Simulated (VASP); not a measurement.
Sc, 2 atoms in the cell. The typed cell holds 2 atoms: a = 3.309 Å, b = 3.309 Å, c = 5.273 Å, α = 90.00°, β = 90.00°, γ = 120.00°. 

```yaml
Program: VASP 6.6.1
Task: single point
Functional: LDA
Potentials_or_basis: VASP PAW LDA potentials, release 64 (Sc_sv)
Cutoff: 520 eV
k_mesh: 8 × 8 × 4
Occupations: fermi-dirac, width 0.05 eV
Spin: no spin polarisation
Dipole_correction: no
Further_INCAR_settings: ALGO = Normal; EDIFF = 1e-06; NBANDS = 18
```

Potentials or basis: VASP PAW LDA potentials, release 64 (Sc_sv).

The run is started by

```sh
$ cat potpaw_LDA.64/Sc_sv/POTCAR > POTCAR
$ mpirun -np 1 vasp_std > vasp.out
```

Hardware: 1 thread of Intel Xeon 8481C, with other jobs on the host.

Q: Estimate the wall time of this run.

A: Wall time 71 s on 1 thread of Intel Xeon 8481C, with other jobs on the host, peak memory 0.21 GiB. Counts: scf iterations 11, k points 102.
